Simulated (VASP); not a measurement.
# ZnCu (P4/mmm) in VASP: notebook

The runs below take ZnCu through single point, with PBE.

All numbers are computed with VASP 6.6.1; they aren't measurements. Logs are shortened: lines on timing, memory, paths and dates and some standing lists are left out, and cuts for length are marked.

### Step 1. The cell of the first run

It takes space group P4/mmm (No. 123, tetragonal). The conventional cell has a = 2.945 Å, b = 2.945 Å, c = 2.768 Å, α = 90.00°, β = 90.00°, γ = 90.00°. Zn (site symmetry 4/mmm) has 8 Cu at 2.50 Å and 6 Zn at 2.77 to 2.94 Å within 3.3 Å. Cu (site symmetry 4/mmm) has 8 Zn at 2.50 Å and 6 Cu at 2.77 to 2.94 Å within 3.3 Å.

### Step 2. Single point, PBE (strain -0.0600 x Voigt [0, 1, 0, 0, 0, 0])

The input, INCAR:

```
PREC     = Accurate       # precision mode
ENCUT    = 820            # plane-wave cutoff, eV
EDIFF    = 1E-6           # SCF threshold, eV
ISMEAR   = 0              # smearing method
SIGMA    = 0.15           # smearing width, eV
LREAL    = False          # projectors in reciprocal space
LASPH    = True           # aspherical terms in the spheres
NELM     = 120            # most SCF steps
ALGO     = Normal         # electronic algorithm
ISIF     = 2              # what is computed and relaxed
LWAVE    = False          # write WAVECAR
LCHARG   = True           # write CHGCAR
GGA      = PE             # functional
LELF     = True           # ELF
LVHAR    = True         
NBANDS   = 22             # bands
GGA_COMPAT= False
```

The input, KPOINTS:

```
regular mesh
0
Gamma
  16 16 16
```

The input, POSCAR:

```
ZnCu
1.0
    2.9450000000      0.0000000000      0.0000000000
    0.0000000000      2.7683000000      0.0000000000
    0.0000000000      0.0000000000      2.9450000000
Zn Cu
1 1
Direct
    0.5000000000      0.5000000000      0.5000000000
    0.0000000000      0.0000000000      0.0000000000
```

Potentials or basis: VASP PAW PBE potentials, release 64 (Zn, Cu_sv_GW).

Launch:

```bash
> cat potpaw_PBE.64/Zn/POTCAR potpaw_PBE.64/Cu_sv_GW/POTCAR > POTCAR
> mpirun -np 1 vasp_std > vasp.out
```

OUTCAR:

```text
PREC = Accurate
   ENCUT = 820
   EDIFF = 1E-6
   ISMEAR = 0
   LREAL = False
   LASPH = True
   NELM = 120
   ISIF = 2
   GGA = PE

 ion  position               nearest neighbor table
   1  0.500  0.500  0.500-   2 2.50   2 2.50   2 2.50   2 2.50   2 2.50   2 2.50   2 2.50   2 2.50

   2  0.000  0.000  0.000-   1 2.50   1 2.50   1 2.50   1 2.50   1 2.50   1 2.50   1 2.50   1 2.50

  LATTYP: Found a simple tetragonal cell.
 ALAT       =     2.9450000000
 C/A-ratio  =     0.9400000000

  Lattice vectors:

 A1 = (  -2.9450000000,   0.0000000000,   0.0000000000)
 A2 = (   0.0000000000,   0.0000000000,   2.9450000000)
 A3 = (   0.0000000000,   2.7683000000,   0.0000000000)

Analysis of symmetry for initial positions (statically):
=====================================================================
 Subroutine PRICEL returns:
 Original cell was already a primitive cell.

 Routine SETGRP: Setting up the symmetry group for a
 simple tetragonal supercell.

 Subroutine GETGRP returns: Found 16 space group operations
 (whereof 16 operations were pure point group operations)
 out of a pool of 16 trial point group operations.

The static configuration has the point symmetry D_4h.

Analysis of symmetry for dynamics (positions and initial velocities):
=====================================================================
 Subroutine PRICEL returns:
 Original cell was already a primitive cell.

 Routine SETGRP: Setting up the symmetry group for a
 simple tetragonal supercell.

 Subroutine GETGRP returns: Found 16 space group operations
 (whereof 16 operations were pure point group operations)
 out of a pool of 16 trial point group operations.

The dynamic configuration has the point symmetry D_4h.

 Subroutine INISYM returns: Found 16 space group operations
 (whereof 16 operations are pure point group operations),
 and found     1 'primitive' translations

----------------------------------------------------------------------------------------

                                     Primitive cell

  volume of cell :      24.0095

  direct lattice vectors                    reciprocal lattice vectors
     2.945000000  0.000000000  0.000000000     0.339558574  0.000000000  0.000000000
     0.000000000  2.768300000  0.000000000     0.000000000  0.361232525  0.000000000
     0.000000000  0.000000000  2.945000000     0.000000000  0.000000000  0.339558574

  length of vectors
     2.945000000  2.768300000  2.945000000     0.339558574  0.361232525  0.339558574

  position of ions in fractional coordinates (direct lattice)
     0.500000000  0.500000000  0.500000000
     0.000000000  0.000000000  0.000000000

  ion indices of the primitive-cell ions
   primitive index   ion index
                 1           1
                 2           2

----------------------------------------------------------------------------------------

 KPOINTS: regular mesh

Automatic generation of k-mesh.
 Grid dimensions read from file:
 generate k-points for:   16   16   16

 Generating k-lattice:

  Cartesian coordinates                     Fractional coordinates (reciprocal lattice)
     0.021222411  0.000000000  0.000000000     0.062500000  0.000000000  0.000000000
     0.000000000  0.022577033  0.000000000     0.000000000  0.062500000  0.000000000
     0.000000000  0.000000000  0.021222411     0.000000000  0.000000000  0.062500000

  Length of vectors
     0.021222411  0.022577033  0.021222411

  Shift w.r.t. Gamma in fractional coordinates (k-lattice)
     0.000000000  0.000000000  0.000000000

 Subroutine IBZKPT returns following result:
 ===========================================

 Found    405 irreducible k-points:

 Following reciprocal coordinates:
            Coordinates               Weight
  0.000000  0.000000  0.000000      1.000000
  0.062500  0.000000  0.000000      4.000000
  0.125000  0.000000  0.000000      4.000000
  0.187500  0.000000  0.000000      4.000000
  0.250000  0.000000  0.000000      4.000000
  0.312500  0.000000  0.000000      4.000000
[... 16 lines left out ...]
  0.250000  0.125000  0.000000      8.000000
  0.312500  0.125000  0.000000      8.000000
 [... further k-points ...]
   k-points           NKPTS =    405   k-points in BZ     NKDIM =    405   number of bands    NBANDS=     22
   number of dos      NEDOS =    301   number of ions     NIONS =      2
   total plane-waves  NPLWV =  21952
   dimension x,y,z NGX =    28 NGY =   28 NGZ =   28
   dimension x,y,z NGXF=    56 NGYF=   56 NGZF=   56
   ions per type =               1   1
   NGX,Y,Z   is equivalent  to a cutoff of  15.81, 16.81, 15.81 a.u.
   NGXF,Y,Z  is equivalent  to a cutoff of  31.61, 33.63, 31.61 a.u.
 SYSTEM =  unknown system
   PREC   = accura    normal or accurate (medium, high low for compatibility)
   ISTART =      0    job   : 0-new  1-cont  2-samecut
   ICHARG =      2    charge: 1-file 2-atom 10-const
   ISPIN  =      1    spin polarized calculation?
   LNONCOLLINEAR =      F non collinear calculations
   LSORBIT =      F    spin-orbit coupling
   LASPH  =      T    aspherical Exc in radial PAW
   ENCUT  =  820.0 eV  60.27 Ry    7.76 a.u.   6.88  6.46  6.88*2*pi/ulx,y,z
   NELM   =    120;   NELMIN=  2; NELMDL= -5     # of ELM steps
   EDIFF  = 0.1E-05   stopping-criterion for ELM
   LREAL  =      F    real-space projection
   EDIFFG = 0.1E-04   stopping-criterion for IOM
   NSW    =      0    number of steps for IOM
   IBRION =     -1    ionic relax: 0-MD 1-quasi-New 2-CG
   NFREE  =      0    steps in history (QN), initial steepest desc. (CG)
   ISIF   =      2    stress and relaxation
   ISYM   =      2    0-nonsym 1-usesym 2-fastsym
   POTIM  = 0.5000    time-step for ionic-motion
   TEBEG  =    0.0;   TEEND  =   0.0 temperature during run
   PSTRESS=    0.0 pullay stress
   NELECT =      31.0000    total number of electrons
   NUPDOWN=      -1.0000    fix difference up-down
   EMIN   =  10.00;   EMAX   =-10.00  energy-range for DOS
   EFERMI =   0.00;   METHOD = LEGACY
   ISMEAR =     0;   SIGMA  =   0.15  broadening in eV -4-tet -1-fermi 0-gaus
   EFERMI_NEDOS =   21; number of points for ismear=-14 and -15
   IALGO  =     38    algorithm
   IMIX   =      4    mixing-type and parameters
     AMIX     =   0.40;   BMIX     =  1.00
     AMIX_MAG =   1.60;   BMIX_MAG =  1.00
  volume/ion in A,a.u.               =      12.00        81.01
  Fermi-wavevector in a.u.,A,eV,Ry     =   1.782656  3.368731 43.237430  3.177861
  Thomas-Fermi vector in A             =   2.847001
   LORBIT       =      0    0 simple, 1 ext, 2 COOP (PROOUT), +10 PAW based schemes
   GGA     = PE    functional components
   LHFCALC =     F    Hartree Fock is set to
   AEXX    =    0.0000 exact exchange contribution
   IVDW    =     0    specifies the selected vdW correction
   LEPSILON=     F    determine dielectric tensor
   LRPA    =     F    only Hartree local field effects (RPA)
 non-spin polarized calculation
 Gauss-broadening in eV      SIGMA  =   0.15
  energy-cutoff  :      820.00
  volume of cell :       24.01
 maximum number of plane-waves:      1309
 NGX is ok and might be reduce to    28

 number of electron      30.9999990 magnetization

 Free energy of the ion-electron system (eV)
  ---------------------------------------------------
  ext. energy  EPLUGINS =         0.00000000
  ---------------------------------------------------
  free energy    TOTEN  =        -5.00504182 eV

  energy without entropy =       -4.99961070  energy(sigma->0) =       -5.00232626

 E-fermi :   6.1761     XC(G=0): -13.0616

 val. band max:        6.1458337318   @ k =   0.4375   0.3750   0.3750
 cond. band min:       6.2074887367   @ k =   0.3125   0.1875   0.0625
 fundamental gap:      0.0616550049
 Fermi energy:         6.1760846177

 k-point     1 :       0.0000    0.0000    0.0000
  band No.  band energies     occupation
      1    -106.9985      2.00000
      2     -64.3755      2.00000
      3     -64.3755      2.00000
      4     -64.3535      2.00000
      5      -4.7059      2.00000
      6      -1.9499      2.00000
[... 14 lines left out ...]
     21      20.2433      0.00000
     22      29.3360      0.00000

 k-point     2 :       0.0625    0.0000    0.0000
  band No.  band energies     occupation
      1    -106.9984      2.00000
      2     -64.3757      2.00000
      3     -64.3753      2.00000
      4     -64.3533      2.00000
      5      -4.6351      2.00000
      6      -1.9401      2.00000
[... 14 lines left out ...]
     21      20.3390      0.00000
     22      28.5706      0.00000

 k-point     3 :       0.1250    0.0000    0.0000
  band No.  band energies     occupation
      1    -106.9983      2.00000
      2     -64.3767      2.00000
      3     -64.3752      2.00000
      4     -64.3532      2.00000
      5      -4.4242      2.00000
      6      -1.9127      2.00000
[... 14 lines left out ...]
     21      20.9037      0.00000
     22      27.0634      0.00000

 k-point     4 :       0.1875    0.0000    0.0000
  band No.  band energies     occupation
      1    -106.9981      2.00000
      2     -64.3782      2.00000
      3     -64.3749      2.00000
      4     -64.3531      2.00000
      5      -4.0792      2.00000
      6      -1.8719      2.00000
[... 14 lines left out ...]
     21      22.6574      0.00000
     22      25.3496      0.00000

 k-point     5 :       0.2500    0.0000    0.0000
  band No.  band energies     occupation
      1    -106.9980      2.00000
      2     -64.3802      2.00000
      3     -64.3747      2.00000
      4     -64.3529      2.00000
      5      -3.6139      2.00000
      6      -1.8229      2.00000
[... 417 lines left out ...]
 k-point    22 :       0.1875    0.1250    0.0000
  band No.  band energies     occupation
      1    -106.9979      2.00000
      2     -64.3780      2.00000
      3     -64.3747      2.00000
      4     -64.3563      2.00000
      5      -3.7727      2.00000
      6      -1.8018      2.00000
[... 14 lines left out ...]
     21      23.5384      0.00000
     22      23.8799      0.00000

 k-point    23 :       0.2500    0.1250    0.0000
  band No.  band energies     occupation
      1    -106.9978      2.00000
      2     -64.3799      2.00000
      3     -64.3745      2.00000
      4     -64.3560      2.00000
      5      -3.3239      2.00000
      6      -1.7596      2.00000
[... 14 lines left out ...]
     21      23.4164      0.00000
     22      23.9566      0.00000

 k-point    24 :       0.3125    0.1250    0.0000
  band No.  band energies     occupation
      1    -106.9977      2.00000
      2     -64.3819      2.00000
      3     -64.3744      2.00000
      4     -64.3559      2.00000
      5      -2.8039      2.00000
      6      -1.7161      2.00000
[... 14 lines left out ...]
     21      22.3675      0.00000
     22      23.4237      0.00000

 [... further k-points ...]

------------------------ aborting loop because EDIFF is reached ----------------------------------------

  FORCE on cell =-STRESS in cart. coord.  units (eV):
  Direction    XX          YY          ZZ          XY          YZ          ZX
  --------------------------------------------------------------------------------------
  -------------------------------------------------------------------------------------
  Total        1.5164141      1.7958335      1.5164141      0.0000000     -0.0000000      0.0000000
  in kB      101.1916429    119.8375463    101.1916429      0.0000000     -0.0000000      0.0000000
  external PRESSURE =     107.4069440 kB  Pullay stress =       0.0000000 kB

 VOLUME and BASIS-vectors are now :
 -----------------------------------------------------------------------------
  energy-cutoff  :      820.00
  volume of cell :       24.01
      direct lattice vectors                 reciprocal lattice vectors
     2.945000000  0.000000000  0.000000000     0.339558574  0.000000000  0.000000000
     0.000000000  2.768300000  0.000000000     0.000000000  0.361232525  0.000000000
     0.000000000  0.000000000  2.945000000     0.000000000  0.000000000  0.339558574

 POSITION                                       TOTAL-FORCE (eV/Angst)
 -----------------------------------------------------------------------------------
      1.47250      1.38415      1.47250         0.000000      0.000000      0.000000
      0.00000      0.00000      0.00000         0.000000      0.000000      0.000000
 -----------------------------------------------------------------------------------
    total drift:                               -0.000000      0.000000      0.000000

  FREE ENERGIE OF THE ION-ELECTRON SYSTEM (eV)
  ---------------------------------------------------
  free  energy   TOTEN  =        -5.0050418200 eV

  energy  without entropy=       -4.9996107013  energy(sigma->0) =       -5.00232626
```

It took 3.2 min on 1 thread of Intel Xeon 6975P-C (Granite Rapids), shared host; peak memory 0.6 GiB.

Results:

```yaml
Free_energy: -5.0050 eV
Pressure: 10.7 GPa
Band_gap_on_the_k_mesh: zero (an odd number of electrons rules out a gap without spin polarisation)
```

Stress tensor (GPa, compression positive):
```
10.12  0.00  0.00
 0.00 11.98  0.00
 0.00  0.00 10.12
```

Levels at points of the mesh, in eV from the Fermi level:
```tsv
k point	band 12	band 13	band 14	band 15	band 16	band 17	band 18	band 19	band 20	band 21
(0.00, 0.00, 0.00)	-3.71	-2.87	-2.80	-2.80	5.67	5.67	8.00	11.06	11.47	14.07
(0.50, 0.00, 0.00)	-3.97	-3.52	-3.29	-2.88	-2.19	11.36	11.90	13.38	13.48	14.17
(0.00, 0.50, 0.00)	-3.85	-3.54	-3.54	-2.98	-1.74	12.03	12.03	12.51	12.51	13.56
(0.50, 0.50, 0.00)	-3.04	-2.98	-2.53	-2.03	-1.91	2.27	2.57	14.08	15.43	15.50
(0.50, 0.00, 0.50)	-2.92	-2.92	-2.65	-2.42	-2.42	1.64	1.85	15.79	17.17	17.17
(0.50, 0.50, 0.50)	-4.53	-2.62	-2.48	4.25	4.33	4.36	4.55	4.55	4.91	4.91
```

Caveat: the cell differs from its parent crystal (strain -0.0600 x Voigt [0, 1, 0, 0, 0, 0]); the cell stands under pressure.

### Step 3. Single point, PBE (strain -0.0450 x Voigt [0, 1, 0, 0, 0, 0])

Edit INCAR of step 2 so:

```diff
@@ -11,6 +11,4 @@
 LWAVE    = False          # write WAVECAR
-LCHARG   = True           # write CHGCAR
+LCHARG   = False          # write CHGCAR
 GGA      = PE             # functional
-LELF     = True           # ELF
-LVHAR    = True         
 NBANDS   = 22             # bands
```

The input, KPOINTS:

```
Automatic mesh
0
Gamma
  16 16 16
```

Edit POSCAR of step 2 so:

```diff
@@ -3,3 +3,3 @@
     2.9450000000      0.0000000000      0.0000000000
-    0.0000000000      2.7683000000      0.0000000000
+    0.0000000000      2.8124750000      0.0000000000
     0.0000000000      0.0000000000      2.9450000000
```

Potentials or basis: VASP PAW PBE potentials, release 64 (Zn, Cu_sv_GW).

Launch:

```bash
> cat potpaw_PBE.64/Zn/POTCAR potpaw_PBE.64/Cu_sv_GW/POTCAR > POTCAR
> mpirun -np 1 vasp_std > vasp.out
```

It took 4.8 min on 1 thread of Intel Xeon Platinum 8259CL at 2.50GHz (Skylake/Cascade Lake), shared host; peak memory 0.6 GiB.

The run converged. Its results:

```
Free energy            : -5.0324 eV
Pressure               : 8.1 GPa
Band gap on the k mesh : zero (an odd number of electrons rules out a gap without spin polarisation)
```

Stress tensor (GPa, compression positive):
```
7.77 0.00 0.00
0.00 8.61 0.00
0.00 0.00 7.77
```

Levels at points of the mesh, in eV from the Fermi level:
```csv
k point,band 12,band 13,band 14,band 15,band 16,band 17,band 18,band 19,band 20,band 21
"(0.00, 0.00, 0.00)",-3.67,-2.83,-2.78,-2.78,5.80,5.80,7.51,11.11,11.48,13.51
"(0.50, 0.00, 0.00)",-3.89,-3.46,-3.29,-2.86,-2.14,11.45,12.00,13.00,13.44,13.66
"(0.00, 0.50, 0.00)",-3.81,-3.47,-3.47,-2.93,-1.81,11.94,11.94,12.45,12.45,13.52
"(0.50, 0.50, 0.00)",-3.00,-2.95,-2.52,-2.01,-1.92,2.13,2.43,14.03,15.44,15.49
"(0.50, 0.00, 0.50)",-2.91,-2.91,-2.60,-2.29,-2.29,1.68,1.90,15.28,16.73,16.73
"(0.50, 0.50, 0.50)",-4.47,-2.57,-2.48,4.19,4.26,4.40,4.48,4.48,4.80,4.80
```

Caveat: the cell differs from its parent crystal (strain -0.0450 x Voigt [0, 1, 0, 0, 0, 0]); the cell stands under pressure.

The gap in the log of VASP goes by the Fermi energy; the results here count the filled bands.